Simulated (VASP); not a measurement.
# SiSO in VASP: a series of runs, part 2 of 2

VASP 6.6.1. The steps go on from the part before.

## 4. Relaxation of cell and atoms, PBEsol

This run uses another cell than the first one.

The input, INCAR:

```
  PREC = Accurate
  ENCUT = 700
  EDIFF = 1E-7
  ISMEAR = -1
  SIGMA = 0.02
  LREAL = F
  LASPH = T
  NELM = 120
  ALGO = Normal
  ISIF = 3
  LWAVE = F
  LCHARG = F
  LDIPOL = T
  IDIPOL = 3
  DIPOL = 0.5 0.5 0.313
  GGA = PS
  IBRION = 2
  NSW = 80
  EDIFFG = -0.005
  GGA_COMPAT = F
  NELMIN = 4
  NELMDL = -8
  LATTICE_CONSTRAINTS = .TRUE. .TRUE. .FALSE.
```

The input, KPOINTS:

```
regular mesh
0
Gamma
  12 12 1
```

The input, POSCAR:

```
SiSO
1.0
    2.9534999263      0.0000000000      0.0000000000
   -1.4767499631      2.5578059662      0.0000000000
    0.0000000000      0.0000000000     28.7492293624
Si O S
1 1 1
Direct
    0.3333333333      0.6666666667      0.3185926811
    0.6666666667      0.3333333333      0.3542562617
    0.6666666667      0.3333333333      0.2663066659
```

Potentials or basis: VASP PAW PBE potentials, release 64 (Si, O, S).

On the command line:

```bash
> cat potpaw_PBE.64/Si/POTCAR potpaw_PBE.64/O/POTCAR potpaw_PBE.64/S/POTCAR > POTCAR
> mpirun -np 1 vasp_std > vasp.out
```

OUTCAR:

```text
PREC = Accurate
   ENCUT = 700
   EDIFF = 1E-7
   ISMEAR = -1
   LREAL = F
   LASPH = T
   NELM = 120
   ISIF = 3
   GGA = PS
   IBRION = 2
   NSW = 80
   EDIFFG = -0.005
   NELMIN = 4
   NELMDL = -8

 ion  position               nearest neighbor table
   1  0.333  0.667  0.319-   2 1.99   2 1.99   2 1.99   3 2.27   3 2.27   3 2.27
   2  0.667  0.333  0.354-   1 1.99   1 1.99   1 1.99
   3  0.667  0.333  0.266-   1 2.27   1 2.27   1 2.27

  LATTYP: Found a hexagonal cell.
 ALAT       =     2.9534999263
 C/A-ratio  =     9.7339529642

  Lattice vectors:

 A1 = (   2.9534999263,   0.0000000000,   0.0000000000)
 A2 = (  -1.4767499631,   2.5578059662,   0.0000000000)
 A3 = (   0.0000000000,   0.0000000000,  28.7492293624)

Analysis of symmetry for initial positions (statically):
=====================================================================
 Subroutine PRICEL returns:
 Original cell was already a primitive cell.

 Routine SETGRP: Setting up the symmetry group for a
 hexagonal supercell.

 Subroutine GETGRP returns: Found  6 space group operations
 (whereof  6 operations were pure point group operations)
 out of a pool of 24 trial point group operations.

The static configuration has the point symmetry C_3v.

Analysis of symmetry for dynamics (positions and initial velocities):
=====================================================================
 Subroutine PRICEL returns:
 Original cell was already a primitive cell.

 Routine SETGRP: Setting up the symmetry group for a
 hexagonal supercell.

 Subroutine GETGRP returns: Found  6 space group operations
 (whereof  6 operations were pure point group operations)
 out of a pool of 24 trial point group operations.

The dynamic configuration has the point symmetry C_3v.

 Subroutine INISYM returns: Found  6 space group operations
 (whereof  6 operations are pure point group operations),
 and found     1 'primitive' translations

----------------------------------------------------------------------------------------

                                     Primitive cell

  volume of cell :     217.1855

  direct lattice vectors                    reciprocal lattice vectors
     2.953499926  0.000000000  0.000000000     0.338581353  0.195480035  0.000000000
    -1.476749963  2.557805966  0.000000000     0.000000000  0.390960070  0.000000000
     0.000000000  0.000000000 28.749229362     0.000000000  0.000000000  0.034783541

  length of vectors
     2.953499926  2.953499926 28.749229362     0.390960070  0.390960070  0.034783541

  position of ions in fractional coordinates (direct lattice)
     0.333333333  0.666666667  0.318592681
     0.666666667  0.333333333  0.354256262
     0.666666667  0.333333333  0.266306666

  ion indices of the primitive-cell ions
   primitive index   ion index
                 1           1
                 2           2
                 3           3

----------------------------------------------------------------------------------------

 KPOINTS: regular mesh

Automatic generation of k-mesh.
 Grid dimensions read from file:
 generate k-points for:   12   12    1
[... 51 lines left out ...]
   ICHARG =      2    charge: 1-file 2-atom 10-const
   ISPIN  =      1    spin polarized calculation?
   LNONCOLLINEAR =      F non collinear calculations
   LSORBIT =      F    spin-orbit coupling
   LASPH  =      T    aspherical Exc in radial PAW
   ENCUT  =  700.0 eV  51.45 Ry    7.17 a.u.   6.37  6.37 62.02*2*pi/ulx,y,z
   NELM   =    120;   NELMIN=  4; NELMDL= -8     # of ELM steps
   EDIFF  = 0.1E-06   stopping-criterion for ELM
   LREAL  =      F    real-space projection
   EDIFFG = -.5E-02   stopping-criterion for IOM
   NSW    =     80    number of steps for IOM
   IBRION =      2    ionic relax: 0-MD 1-quasi-New 2-CG
   NFREE  =      1    steps in history (QN), initial steepest desc. (CG)
   ISIF   =      3    stress and relaxation
   ISYM   =      2    0-nonsym 1-usesym 2-fastsym
   POTIM  = 0.5000    time-step for ionic-motion
   TEBEG  =    0.0;   TEEND  =   0.0 temperature during run
   PSTRESS=    0.0 pullay stress
   NELECT =      16.0000    total number of electrons
   NUPDOWN=      -1.0000    fix difference up-down
   EMIN   =  10.00;   EMAX   =-10.00  energy-range for DOS
   EFERMI =   0.00;   METHOD = LEGACY
   ISMEAR =    -1;   SIGMA  =   0.02  broadening in eV -4-tet -1-fermi 0-gaus
   EFERMI_NEDOS =   21; number of points for ismear=-14 and -15
   IALGO  =     38    algorithm
   IMIX   =      4    mixing-type and parameters
     AMIX     =   0.40;   BMIX     =  1.00
     AMIX_MAG =   1.60;   BMIX_MAG =  1.00
  volume/ion in A,a.u.               =      72.40       488.55
  Fermi-wavevector in a.u.,A,eV,Ry     =   0.686285  1.296891  6.408170  0.470987
  Thomas-Fermi vector in A             =   1.766470
   LORBIT       =      0    0 simple, 1 ext, 2 COOP (PROOUT), +10 PAW based schemes
   GGA     = PS    functional components
   LHFCALC =     F    Hartree Fock is set to
   AEXX    =    0.0000 exact exchange contribution
   IVDW    =     0    specifies the selected vdW correction
   LEPSILON=     F    determine dielectric tensor
   LRPA    =     F    only Hartree local field effects (RPA)
 conjugate gradient relaxation of ions
 non-spin polarized calculation
  energy-cutoff  :      700.00
  volume of cell :      217.19
 maximum number of plane-waves:      9195
 NGX is ok and might be reduce to    28
   NGX = 13   NGY = 13   NGZ =125

--------------------------------------- Ionic step        1  -------------------------------------------

 number of electron      16.0000000 magnetization

 Free energy of the ion-electron system (eV)
  ---------------------------------------------------
  ext. energy  EPLUGINS =         0.00000000
  ---------------------------------------------------
  free energy    TOTEN  =       -17.49295304 eV

  energy without entropy =      -17.49256577  energy(sigma->0) =      -17.49275940

------------------------ aborting loop because EDIFF is reached ----------------------------------------

  FORCE on cell =-STRESS in cart. coord.  units (eV):
  Direction    XX          YY          ZZ          XY          YZ          ZX
  --------------------------------------------------------------------------------------
  -------------------------------------------------------------------------------------
  Total       -0.9447574     -0.9447574     -0.4861138     -0.0000000      0.0000000      0.0000000
  in kB       -6.9694760     -6.9694760     -3.5860615     -0.0000000      0.0000000      0.0000000
  external PRESSURE =      -5.8416712 kB  Pullay stress =       0.0000000 kB
[... 172 lines left out ...]
--------------------------------------- Ionic step        6  -------------------------------------------

 number of electron      15.9999999 magnetization

 dipolmoment           0.000000      0.000000      0.041437 electrons x Angstroem

 Free energy of the ion-electron system (eV)
  ---------------------------------------------------
  ext. energy  EPLUGINS =         0.00000000
  ---------------------------------------------------
  free energy    TOTEN  =       -17.50314994 eV

  energy without entropy =      -17.50276186  energy(sigma->0) =      -17.50295590

 E-fermi :  -2.4980     XC(G=0):  -2.3070

 val. band max:       -2.7452183047   @ k =   0.0833   0.0000   0.0000
 cond. band min:      -2.4979194733   @ k =   0.0000   0.0000   0.0000
 fundamental gap:      0.2472988314
 Fermi energy:        -2.4979618637

 k-point     1 :       0.0000    0.0000    0.0000
  band No.  band energies     occupation
      1     -24.3609      2.00000
      2     -19.3100      2.00000
      3     -11.3513      2.00000
      4      -7.5519      2.00000
      5      -7.5519      2.00000
      6      -6.4496      2.00000
      7      -2.8183      2.00000
      8      -2.4979      0.99894
      9      -2.4979      0.99894
     10       1.3480      0.00000
     11       2.1303      0.00000
     12       2.5850      0.00000
[... 258 lines left out ...]
      1     -22.8357      2.00000
      2     -15.6259      2.00000
      3     -12.8057      2.00000
      4     -11.5743      2.00000
      5      -9.5922      2.00000
      6      -8.5834      2.00000
      7      -8.4060      2.00000
      8      -4.5211      2.00000
      9      -1.0407      0.00000
     10      -0.9639      0.00000
     11       3.8754      0.00000
     12       5.3293      0.00000

------------------------ aborting loop because EDIFF is reached ----------------------------------------

 vacuum level on the upper side and lower side of the slab       (xc-potential included)         0.478        -0.520

  FORCE on cell =-STRESS in cart. coord.  units (eV):
  Direction    XX          YY          ZZ          XY          YZ          ZX
  --------------------------------------------------------------------------------------
  -------------------------------------------------------------------------------------
  Total        0.0008475      0.0008475     -0.0351340      0.0000000      0.0000000     -0.0000000
  in kB        0.0063720      0.0063720     -0.2641487      0.0000000      0.0000000     -0.0000000
  external PRESSURE =      -0.0838015 kB  Pullay stress =       0.0000000 kB
[... 18 lines left out ...]
  FREE ENERGIE OF THE ION-ELECTRON SYSTEM (eV)
  ---------------------------------------------------
  free  energy   TOTEN  =       -17.5031499421 eV

  energy  without entropy=      -17.5027618558  energy(sigma->0) =      -17.50295590

 reached required accuracy - stopping structural energy minimisation

 vacuum level on the upper side and lower side of the slab         2.860         1.846
```

Wall time 10 min (1 thread of Intel Xeon Platinum 8375C at 2.90GHz (Ice Lake), shared host); peak memory 0.51 GiB.

What came out:

```
Free energy                           : -17.5031 eV
Relaxed cell                          : a = 2.926 Å, b = 2.926 Å, c = 28.749 Å, α = 90.00°, β = 90.00°, γ = 120.00°
Space group after relaxing (to 0.1 Å) : P3m1 (No. 156)
Energy gained by relaxing             : 3.4 meV/atom
Ionic steps                           : 6
Largest force after relaxing          : 0.003 eV/Å
Band gap on the k mesh                : zero (filled and empty bands touch)
```

Forces in eV/Å, atoms in the order of the input:
```
Si   0.000  0.000  0.002
O    0.000  0.000  0.001
S    0.000  0.000 -0.003
```

The path:
```
step  energy change (eV)  largest force (eV/Å)  pressure (GPa)  volume (Å³)
   1              0.0000                0.1803           -0.58       217.19
   2             -0.0065                0.0933            0.34       210.64
   3             -0.0101                0.0451           -0.02       213.04
   4             -0.0102                0.0365           -0.01       213.11
   5             -0.0102                0.0099           -0.01       213.08
   6             -0.0102                0.0031           -0.01       213.10
```

Final structure:
```
Si O S
1.0
     2.92561    0.00000    0.00000
    -1.46280    2.53365    0.00000
     0.00000    0.00000   28.74923
Si O S
1 1 1
Direct
  0.33333 0.66667 0.31863
  0.66667 0.33333 0.35402
  0.66667 0.33333 0.26651
```

Levels at points of the mesh, in eV from the Fermi level:
```csv
k point,band 6,band 7,band 8,band 9,band 10,band 11
"(0.00, 0.00, 0.00)",-3.95,-0.32,0.00,0.00,3.85,4.63
"(0.50, 0.00, 0.00)",-6.16,-2.44,-2.25,0.27,0.79,4.59
```

Caveat: the relaxation moved the vacuum too, so the length across it says nothing of the material; the PAW data sets were made with another functional, which shifts forces and pressure a little.

## 5. Relaxation of cell and atoms, LDA

This run uses another cell than the first one.

The input, INCAR:

```
PREC = Accurate
ENCUT = 700
EDIFF = 1E-7
ISMEAR = -1
SIGMA = 0.02
LREAL = False
LASPH = True
NELM = 120
ALGO = Normal
ISIF = 3
LWAVE = False
LCHARG = False
LDIPOL = True
IDIPOL = 3
DIPOL = 0.5 0.5 0.313
IBRION = 2
NSW = 80
EDIFFG = -0.005
GGA_COMPAT = False
NELMIN = 4
NELMDL = -8
LATTICE_CONSTRAINTS = .TRUE. .TRUE. .FALSE.
```

The input, KPOINTS:

```
Automatic mesh
0
Gamma
  12 12 1
```

POSCAR is that of step 4.

Potentials or basis: VASP PAW LDA potentials, release 64 (Si, O, S).

On the command line:

```bash
> cat potpaw_LDA.64/Si/POTCAR potpaw_LDA.64/O/POTCAR potpaw_LDA.64/S/POTCAR > POTCAR
> mpirun -np 1 vasp_std > vasp.out
```

It took 9.6 min on 1 thread of Intel Xeon Platinum 8375C at 2.90GHz (Ice Lake), shared host; peak memory 0.4 GiB.

The run converged. Its results:

- Free energy: -18.4525 eV
- Relaxed cell: a = 2.905 Å, b = 2.905 Å, c = 28.749 Å, α = 90.00°, β = 90.00°, γ = 120.00°
- Space group after relaxing (to 0.1 Å): P3m1 (No. 156)
- Energy gained by relaxing: 12.1 meV/atom
- Ionic steps: 8
- Band gap on the k mesh: zero (filled and empty bands touch)

Step by step:
```csv
step,energy change (eV),largest force (eV/Å),pressure (GPa),volume (Å³)
1,0.0000,0.5242,-1.11,217.19
2,-0.0246,0.2466,0.65,205.78
3,-0.0362,0.0729,-0.02,209.80
4,-0.0362,0.0825,-0.04,209.94
5,-0.0363,0.0217,-0.03,210.25
6,-0.0363,0.0142,-0.03,210.18
7,-0.0364,0.0098,0.00,210.01
8,-0.0364,0.0018,-0.01,210.07
```

Final structure:
```cif
data_structure
_symmetry_space_group_name_H-M 'P 1'
_symmetry_Int_Tables_number 1
_cell_length_a 2.9047
_cell_length_b 2.9047
_cell_length_c 28.7492
_cell_angle_alpha 90.000
_cell_angle_beta 90.000
_cell_angle_gamma 120.000
_cell_volume 210.07
loop_
_atom_site_label
_atom_site_type_symbol
_atom_site_fract_x
_atom_site_fract_y
_atom_site_fract_z
_atom_site_occupancy
Si1 Si 0.33333 0.66667 0.31873 1
O1 O 0.66667 0.33333 0.35361 1
S1 S 0.66667 0.33333 0.26682 1
```

Levels at points of the mesh, in eV from the Fermi level:
```
           k point  band 5  band 6  band 7  band 8  band 9  band 10  band 11  band 12
(0.00, 0.00, 0.00)   -5.31   -4.13   -0.37    0.00    0.00     3.79     4.73     5.09
(0.50, 0.00, 0.00)   -6.58   -6.43   -2.54   -2.31    0.16     0.70     4.53     6.39
```

Caveat: the relaxation moved the vacuum too, so the length across it says nothing of the material.

## 6. Summary

```csv
task,level,potentials or basis,cell,cutoff (eV),gap on the mesh (eV),relaxed volume (Å³/atom)
single point,LDA,"VASP PAW LDA potentials, release 64 (Si, O_h, S)","a = 2.903, b = 2.903, c = 28.749 Å, angles 90.0, 90.0, 120.0°, 3 atoms, atomic positions A",1000,none,-
relaxation of cell and atoms,PBE,"VASP PAW PBE potentials, release 64 (Si, O, S)","relaxed from a = 2.534, b = 2.534, c = 18.000 Å, angles 90.0, 90.0, 120.0°, 3 atoms, atomic positions B",700,none,45.34
relaxation of cell and atoms,PBEsol,"VASP PAW PBE potentials, release 64 (Si, O, S)","relaxed from a = 2.953, b = 2.953, c = 28.749 Å, angles 90.0, 90.0, 120.0°, 3 atoms, atomic positions C",700,none,71.03
relaxation of cell and atoms,LDA,"VASP PAW LDA potentials, release 64 (Si, O, S)","relaxed from a = 2.953, b = 2.953, c = 28.749 Å, angles 90.0, 90.0, 120.0°, 3 atoms, atomic positions C",700,none,70.02
```

Alike in all rows: no spin polarisation; k mesh 12 × 12 × 1; smearing fermi-dirac 0.02 eV.

Caveats: the relaxation moved the vacuum too, so the length across it says nothing of the material (at least some runs); the volume moved by over 15 % at a fixed basis, so the end points are rough (at least some runs); the PAW data sets were made with another functional, which shifts forces and pressure a little (at least some runs).

Total energies depend on the potentials used, so only differences within one code and one set of settings carry meaning.

The gap in the log of VASP goes by the Fermi energy; the results here count the filled bands.